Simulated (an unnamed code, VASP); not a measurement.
# Two plane-wave programs on SiO3

The input INCAR:

```
  ALGO = Normal
  EDIFF = 1E-7
  EDIFFG = -0.08
  ENCUT = 600
  GGA = PE
  GGA_COMPAT = False
  IBRION = 2
  ISIF = 3
  ISMEAR = 0
  LASPH = True
  LCHARG = False
  LREAL = False
  LWAVE = False
  NELM = 120
  NELMIN = 4
  NSW = 36
  PREC = Accurate
  SIGMA = 0.2
```

File KPOINTS:

```
k-points
0
Gamma
  5 5 5
```

POSCAR

```
SiO3
1.0
    3.5928336100      0.0000000000      0.0000000000
    0.0000000000      3.5928336100      0.0000000000
    0.0000000000      0.0000000000      3.5928336100
Si O
1 3
Direct
    0.0000000000      0.0000000000      0.0000000000
    0.0000000000      0.5000000000      0.5000000000
    0.5000000000      0.0000000000      0.5000000000
    0.5000000000      0.5000000000      0.0000000000
```

Input for the unnamed code:

```yaml
crystal:
  lattice:
    - [3.59283361, 0.0, 0.0]
    - [0.0, 3.59283361, 0.0]
    - [0.0, 0.0, 3.59283361]
  atoms:
    - { symbol: Si, position: [0.0, 0.0, 0.0] }
    - { symbol: O, position: [0.0, 0.5, 0.5] }
    - { symbol: O, position: [0.5, 0.0, 0.5] }
    - { symbol: O, position: [0.5, 0.5, 0.0] }
basis:
  ecutwfc: 420
kpoints:
  mp_grid: { grid: [5, 5, 5] }
hamiltonian:
  xc: pbe
scf:
  occupations: { method: gaussian, width: 0.2 }
  lower_state_search: "off"
output:
  forces: true
  stress: true
  eigenvalues: true
relax:
  adjacent_minimum: "off"
  f_tol: 0.08
  max_steps: 16
  cell: { stress_tol: 0.8 }
```

Alike in both runs: task relaxation of cell and atoms; functional PBE; k mesh 5 × 5 × 5; occupations gaussian, width 0.2 eV; no spin polarisation.

```csv
,VASP,unnamed code
version,VASP 6.6.1,unnamed code
potentials or method,"VASP PAW PBE potentials, release 64 (Si, O), cutoff 600 eV","scalar-relativistic, plane waves, PAW"
valence electrons in the cell,22,22
```

The unnamed code gave:

```
gap on the k mesh at the Fermi level, each at its own relaxed structure (eV) : none
relaxed volume (Å³/atom)                                                     : 8.43
relaxed cell length with the largest relative difference (Å)                 : 3.231
```

Estimate VASP's values.

gap on the k mesh at the Fermi level, each at its own relaxed structure (eV): none; relaxed volume (Å³/atom): 8.42; relaxed cell length with the largest relative difference (Å): 3.230.

A gap of «none» marks a metal or a gap that the smearing closes.

Noted on VASP's run: the volume moved by over 15 %.

Cost of the runs:

|  | unnamed code | VASP |
| --- | --- | --- |
| wall time | 1.9 s | not given |
| run on | 1 thread | 1 core |
| processor | AMD EPYC 9R45 (Zen 5) | Intel Xeon 6975P-C (Granite Rapids) |
| launch command | `dft run input.yaml --threads 1 --pin off --max-ram 2560MiB --backend cpu --events-out ev --progress --plain --runs-dir out` | `mpirun -np 1 vasp_std > vasp.out` |

Each run was timed once on a host shared with other jobs, which can slow it. The unnamed code's time covers its whole relaxation, of 5 steps. The unnamed code was a development build. These times show the scale of the cost.
